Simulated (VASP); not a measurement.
# Cu (Cmcm) in VASP: a series of runs

Cu is run at these levels: PBEsol; tasks: single point.

Everything below comes from runs of VASP 6.6.1. Logs are shortened: lines on timing, memory, paths and dates and some standing lists are left out, and cuts for length are marked.

### 1 The cell of the first run

It takes space group Cmcm (No. 63, orthorhombic). Conventional cell: a = 2.697 Å, b = 8.354 Å, c = 2.468 Å, α = 90.00°, β = 90.00°, γ = 90.00°. Cu (site symmetry m2m) has 10 Cu at 2.47 to 2.70 Å within 3.3 Å.

### 2 Single point, PBEsol (normal strain along x +0.1100, normal strain along y +0.0550)

File INCAR:

```
PREC = Accurate
ENCUT = 520
EDIFF = 1E-7
ISMEAR = 0
SIGMA = 0.15
LREAL = False
LASPH = True
NELM = 80
ALGO = Fast
ISIF = 2
LWAVE = False
LCHARG = True
GGA = PS
LELF = True
LVHAR = True
NBANDS = 18
```

File KPOINTS:

```
Automatic mesh
0
Gamma
  20 20 18
```

File POSCAR:

```
Cu
1.0
    1.3483111555     -4.1772371477      0.0000000000
    1.3483111555      4.1772371477      0.0000000000
    0.0000000000      0.0000000000      2.4675572805
Cu
2
Direct
    0.1338543804      0.8661456196      0.2500000000
    0.8661456196      0.1338543804      0.7500000000
```

Potentials or basis: VASP PAW PBE potentials, release 64 (Cu).

The run is started by

```bash
cat potpaw_PBE.64/Cu/POTCAR > POTCAR
mpirun -np 1 vasp_std > vasp.out
```

OUTCAR:

```text
PREC = Accurate
   ENCUT = 520
   EDIFF = 1E-7
   ISMEAR = 0
   LREAL = False
   LASPH = True
   NELM = 80
   ISIF = 2
   GGA = PS

 ion  position               nearest neighbor table
   1  0.134  0.866  0.250-   2 2.55   2 2.55   2 2.67   2 2.67   2 2.67   2 2.67
   2  0.866  0.134  0.750-   1 2.55   1 2.55   1 2.67   1 2.67   1 2.67   1 2.67

  LATTYP: Found a base centered orthorhombic cell.
 ALAT       =     2.6966223110
 B/A-ratio  =     3.0981254814
 C/A-ratio  =     0.9150548338

  Lattice vectors:

 A1 = (   1.3483111555,  -4.1772371477,   0.0000000000)
 A2 = (   1.3483111555,   4.1772371477,   0.0000000000)
 A3 = (   0.0000000000,   0.0000000000,   2.4675572805)

Analysis of symmetry for initial positions (statically):
=====================================================================
 Subroutine PRICEL returns:
 Original cell was already a primitive cell.

 Routine SETGRP: Setting up the symmetry group for a
 base centered orthorhombic supercell.

 Subroutine GETGRP returns: Found  8 space group operations
 (whereof  4 operations were pure point group operations)
 out of a pool of  8 trial point group operations.

The static configuration has the point symmetry C_2h.
 The point group associated with its full space group is D_2h.

Analysis of symmetry for dynamics (positions and initial velocities):
=====================================================================
 Subroutine PRICEL returns:
 Original cell was already a primitive cell.

 Routine SETGRP: Setting up the symmetry group for a
 base centered orthorhombic supercell.

 Subroutine GETGRP returns: Found  8 space group operations
 (whereof  4 operations were pure point group operations)
 out of a pool of  8 trial point group operations.

The dynamic configuration has the point symmetry C_2h.
 The point group associated with its full space group is D_2h.

 Subroutine INISYM returns: Found  8 space group operations
 (whereof  4 operations are pure point group operations),
 and found     1 'primitive' translations

----------------------------------------------------------------------------------------

                                     Primitive cell

  volume of cell :      27.7956

  direct lattice vectors                    reciprocal lattice vectors
     1.348311156 -4.177237148  0.000000000     0.370834283 -0.119696341  0.000000000
     1.348311156  4.177237148  0.000000000     0.370834283  0.119696341  0.000000000
     0.000000000  0.000000000  2.467557280     0.000000000  0.000000000  0.405259083

  length of vectors
     4.389447933  4.389447933  2.467557280     0.389673298  0.389673298  0.405259083

  position of ions in fractional coordinates (direct lattice)
     0.133854380  0.866145620  0.250000000
     0.866145620  0.133854380  0.750000000

  ion indices of the primitive-cell ions
   primitive index   ion index
                 1           1
                 2           2

----------------------------------------------------------------------------------------

 KPOINTS: Automatic mesh

Automatic generation of k-mesh.
 Grid dimensions read from file:
 generate k-points for:   20   20   18

 Generating k-lattice:

  Cartesian coordinates                     Fractional coordinates (reciprocal lattice)
     0.018541714 -0.005984817  0.000000000     0.050000000 -0.000000000  0.000000000
     0.018541714  0.005984817  0.000000000    -0.000000000  0.050000000  0.000000000
     0.000000000  0.000000000  0.022514393     0.000000000  0.000000000  0.055555556

  Length of vectors
     0.019483665  0.019483665  0.022514393

  Shift w.r.t. Gamma in fractional coordinates (k-lattice)
     0.000000000  0.000000000  0.000000000

 Subroutine IBZKPT returns following result:
 ===========================================

 Found   1110 irreducible k-points:

 Following reciprocal coordinates:
            Coordinates               Weight
  0.000000  0.000000  0.000000      1.000000
  0.050000 -0.000000  0.000000      4.000000
  0.100000 -0.000000  0.000000      4.000000
  0.150000  0.000000  0.000000      4.000000
  0.200000 -0.000000  0.000000      4.000000
  0.250000  0.000000  0.000000      4.000000
[... 16 lines left out ...]
 -0.400000  0.050000  0.000000      4.000000
 -0.350000  0.050000  0.000000      4.000000
 [... further k-points ...]
   k-points           NKPTS =   1110   k-points in BZ     NKDIM =   1110   number of bands    NBANDS=     18
   number of dos      NEDOS =    301   number of ions     NIONS =      2
   total plane-waves  NPLWV =  23328
   dimension x,y,z NGX =    36 NGY =   36 NGZ =   18
   dimension x,y,z NGXF=    72 NGYF=   72 NGZF=   36
   ions per type =               2
   NGX,Y,Z   is equivalent  to a cutoff of  13.63, 13.63, 12.13 a.u.
   NGXF,Y,Z  is equivalent  to a cutoff of  27.27, 27.27, 24.25 a.u.
 SYSTEM =  unknown system
   PREC   = accura    normal or accurate (medium, high low for compatibility)
   ISTART =      0    job   : 0-new  1-cont  2-samecut
   ICHARG =      2    charge: 1-file 2-atom 10-const
   ISPIN  =      1    spin polarized calculation?
   LNONCOLLINEAR =      F non collinear calculations
   LSORBIT =      F    spin-orbit coupling
   LASPH  =      T    aspherical Exc in radial PAW
   ENCUT  =  520.0 eV  38.22 Ry    6.18 a.u.   8.16  8.16  4.59*2*pi/ulx,y,z
   NELM   =     80;   NELMIN=  2; NELMDL= -5     # of ELM steps
   EDIFF  = 0.1E-06   stopping-criterion for ELM
   LREAL  =      F    real-space projection
   EDIFFG = 0.1E-05   stopping-criterion for IOM
   NSW    =      0    number of steps for IOM
   IBRION =     -1    ionic relax: 0-MD 1-quasi-New 2-CG
   NFREE  =      0    steps in history (QN), initial steepest desc. (CG)
   ISIF   =      2    stress and relaxation
   ISYM   =      2    0-nonsym 1-usesym 2-fastsym
   POTIM  = 0.5000    time-step for ionic-motion
   TEBEG  =    0.0;   TEEND  =   0.0 temperature during run
   PSTRESS=    0.0 pullay stress
   NELECT =      22.0000    total number of electrons
   NUPDOWN=      -1.0000    fix difference up-down
   EMIN   =  10.00;   EMAX   =-10.00  energy-range for DOS
   EFERMI =   0.00;   METHOD = LEGACY
   ISMEAR =     0;   SIGMA  =   0.15  broadening in eV -4-tet -1-fermi 0-gaus
   EFERMI_NEDOS =   21; number of points for ismear=-14 and -15
   IALGO  =     68    algorithm
   IMIX   =      4    mixing-type and parameters
     AMIX     =   0.40;   BMIX     =  1.00
     AMIX_MAG =   1.60;   BMIX_MAG =  1.00
  volume/ion in A,a.u.               =      13.90        93.79
  Fermi-wavevector in a.u.,A,eV,Ry     =   1.514341  2.861689 31.201253  2.293227
  Thomas-Fermi vector in A             =   2.624011
   LORBIT       =      0    0 simple, 1 ext, 2 COOP (PROOUT), +10 PAW based schemes
   GGA     = PS    functional components
   LHFCALC =     F    Hartree Fock is set to
   AEXX    =    0.0000 exact exchange contribution
   IVDW    =     0    specifies the selected vdW correction
   LEPSILON=     F    determine dielectric tensor
   LRPA    =     F    only Hartree local field effects (RPA)
 non-spin polarized calculation
 RMM-DIIS sequential band-by-band and
 Gauss-broadening in eV      SIGMA  =   0.15
  energy-cutoff  :      520.00
  volume of cell :       27.80
 maximum number of plane-waves:       767
 NGX is ok and might be reduce to    36

 number of electron      21.9999976 magnetization

 Free energy of the ion-electron system (eV)
  ---------------------------------------------------
  ext. energy  EPLUGINS =         0.00000000
  ---------------------------------------------------
  free energy    TOTEN  =        -8.03061962 eV

  energy without entropy =       -8.02391902  energy(sigma->0) =       -8.02726932

 E-fermi :   5.5508     XC(G=0): -11.9396

 val. band max:        5.5464166788   @ k =  -0.1500   0.1500   0.1111
 cond. band min:       5.5511722874   @ k =  -0.4000   0.2000   0.4444
 fundamental gap:      0.0047556086
 Fermi energy:         5.5508050315

 k-point     1 :       0.0000    0.0000    0.0000
  band No.  band energies     occupation
      1      -2.6939      2.00000
      2       1.2285      2.00000
      3       2.0637      2.00000
      4       2.3714      2.00000
      5       2.9650      2.00000
      6       3.1215      2.00000
[... 10 lines left out ...]
     17      23.1947      0.00000
     18      23.4253      0.00000

 k-point     2 :       0.0500   -0.0000    0.0000
  band No.  band energies     occupation
      1      -2.6358      2.00000
      2       1.2446      2.00000
      3       2.0809      2.00000
      4       2.3840      2.00000
      5       2.9669      2.00000
      6       3.1262      2.00000
[... 10 lines left out ...]
     17      23.9933      0.00000
     18      24.5307      0.00000

 k-point     3 :       0.1000   -0.0000    0.0000
  band No.  band energies     occupation
      1      -2.4628      2.00000
      2       1.2900      2.00000
      3       2.1297      2.00000
      4       2.4206      2.00000
      5       2.9744      2.00000
      6       3.1400      2.00000
[... 10 lines left out ...]
     17      25.3074      0.00000
     18      26.3730      0.00000

 k-point     4 :       0.1500    0.0000    0.0000
  band No.  band energies     occupation
      1      -2.1786      2.00000
      2       1.3565      2.00000
      3       2.2012      2.00000
      4       2.4746      2.00000
      5       2.9928      2.00000
      6       3.0201      2.00000
[... 375 lines left out ...]
      4       2.6258      2.00000
      5       2.7409      2.00000
      6       3.2987      2.00000
[... 10 lines left out ...]
     17      26.1140      0.00000
     18      27.8022      0.00000

 k-point    23 :      -0.4000    0.0500    0.0000
  band No.  band energies     occupation
      1      -0.0700      2.00000
      2       1.5152      2.00000
      3       2.2392      2.00000
      4       2.5521      2.00000
      5       2.6616      2.00000
      6       3.2884      2.00000
[... 10 lines left out ...]
     17      25.1797      0.00000
     18      27.4827      0.00000

 k-point    24 :      -0.3500    0.0500    0.0000
  band No.  band energies     occupation
      1      -0.6372      2.00000
      2       1.5130      2.00000
      3       2.3129      2.00000
      4       2.4217      2.00000
      5       2.6756      2.00000
      6       3.2625      2.00000
[... 10 lines left out ...]
     17      24.3054      0.00000
     18      27.1395      0.00000

 [... further k-points ...]
[... 5 lines left out ...]
  --------------------------------------------------------------------------------------
  -------------------------------------------------------------------------------------
  Total       -3.4330590     -2.5431389     -1.2159111      0.0000000      0.0000000      0.0000000
  in kB     -197.8861268   -146.5899382    -70.0867465      0.0000000      0.0000000      0.0000000
  external PRESSURE =    -138.1876038 kB  Pullay stress =       0.0000000 kB

 VOLUME and BASIS-vectors are now :
 -----------------------------------------------------------------------------
  energy-cutoff  :      520.00
  volume of cell :       27.80
      direct lattice vectors                 reciprocal lattice vectors
     1.348311156 -4.177237148  0.000000000     0.370834283 -0.119696341  0.000000000
     1.348311156  4.177237148  0.000000000     0.370834283  0.119696341  0.000000000
     0.000000000  0.000000000  2.467557280     0.000000000  0.000000000  0.405259083

 POSITION                                       TOTAL-FORCE (eV/Angst)
 -----------------------------------------------------------------------------------
      1.34831      3.05895      0.61689         0.000000     -0.242454      0.000000
      1.34831     -3.05895      1.85067         0.000000      0.242454     -0.000000
 -----------------------------------------------------------------------------------
    total drift:                                0.000000     -0.000000      0.000000

  FREE ENERGIE OF THE ION-ELECTRON SYSTEM (eV)
  ---------------------------------------------------
  free  energy   TOTEN  =        -8.0306196199 eV

  energy  without entropy=       -8.0239190195  energy(sigma->0) =       -8.02726932
```

It took 22 min on 1 thread of AMD EPYC 7R13, shared host; peak memory 0.54 GiB.

Results:

| Item | Value |
| --- | --- |
| Free energy | -8.0306 eV |
| Pressure | -13.8 GPa |
| Largest force | 0.242 eV/Å |
| Band gap on the k mesh | zero (bands 11 and 12 overlap by 5.17 eV) |

Forces on the atoms (eV/Å):
```
Cu   0.000 -0.242  0.000
Cu   0.000  0.242  0.000
```

Stress tensor (GPa, compression positive):
```
-19.79   0.00   0.00
  0.00 -14.66   0.00
  0.00   0.00  -7.01
```

Levels at points of the mesh, in eV from the Fermi level:
```
           k point  band 9  band 10  band 11  band 12  band 13  band 14
(0.00, 0.00, 0.00)   -1.66    -1.55    -1.33     0.19     4.04    14.38
(0.50, 0.00, 0.00)   -1.76    -1.47    -0.77     0.38     1.84     5.36
(0.50, 0.50, 0.00)   -1.88    -1.73    -1.48    -1.45    11.87    12.38
(0.00, 0.00, 0.50)   -1.66    -1.66     0.38     0.38     8.07     8.07
(0.50, 0.00, 0.50)   -1.23    -1.23     3.44     3.44     6.85     6.85
(0.50, 0.50, 0.50)   -1.35    -1.35    -0.15    -0.15     3.79     3.79
```

Caveat: the cell differs from its parent crystal (normal strain along x +0.1100, normal strain along y +0.0550); the stress differs along the axes, from -20 to -7 GPa; the PAW data sets were made with another functional, which shifts forces and pressure a little.

(Part 1 of 2 ends here.)
